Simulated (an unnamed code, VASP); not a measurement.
**I in VASP and in the unnamed code**

```
I
1.0
     3.63503   -2.39502    0.00000
     3.63503    2.39502    0.00000
     0.00000    0.00000    9.79344
I
4
Direct
  0.64930 0.35070 0.38440
  0.14930 0.85070 0.11560
  0.35070 0.64930 0.61560
  0.85070 0.14930 0.88440
```

Alike in both runs: functional revPBE; k mesh 7 × 7 × 3; occupations fermi-dirac, width 0.05 eV; no spin polarisation.

|  | VASP | unnamed code |
| --- | --- | --- |
| version | VASP 6.6.1 | unnamed code |
| potentials or method | VASP PAW PBE potentials, release 64 (I) | unnamed-code PAW |
| plane-wave cutoff (eV) | 520 | 420 |
| valence electrons in the cell | 28 | 68 |
| task | single point | band structure |

```tsv
	VASP	unnamed code	unnamed code less VASP
gap on the k mesh at the Fermi level (eV)	1.37	1.36	-0.011
least direct gap on the mesh (eV)	1.45	1.44	-0.008
pressure (GPa)	2.8	2.8	+0.03
traceless stress, the component that is largest in VASP (GPa)	0.93	0.97	+0.036
rms of the force components (eV/Å)	0.477	0.490	+0.0127
```

VASP's potentials were made for PBE, not for revPBE. Atom by atom the forces differ by 0.013 eV/Å (rms over components). VASP's potentials hold 28 valence electrons a cell and the unnamed code's 68, so a difference there can come from the potentials and not from the codes.

Neither program's run includes spin-orbit coupling.

Time and hardware:

|  | VASP | unnamed code |
| --- | --- | --- |
| wall time | not given | 11 s |
| run on | 1 core | 2 threads |
| processor | Intel Xeon 6975P-C (Granite Rapids) | AMD EPYC 9R45 (Zen 5) |
| launch command | `mpirun -np 1 vasp_std > vasp.out` | `dft run input.yaml --threads 2 --pin off --max-ram 5632MiB --backend cpu --events-out ev --progress --plain --runs-dir out` |

Each time is that of a single run on a shared host, so it is rough. A time includes anything else that the run computed. The unnamed code was a development build. These times show the scale of the cost.
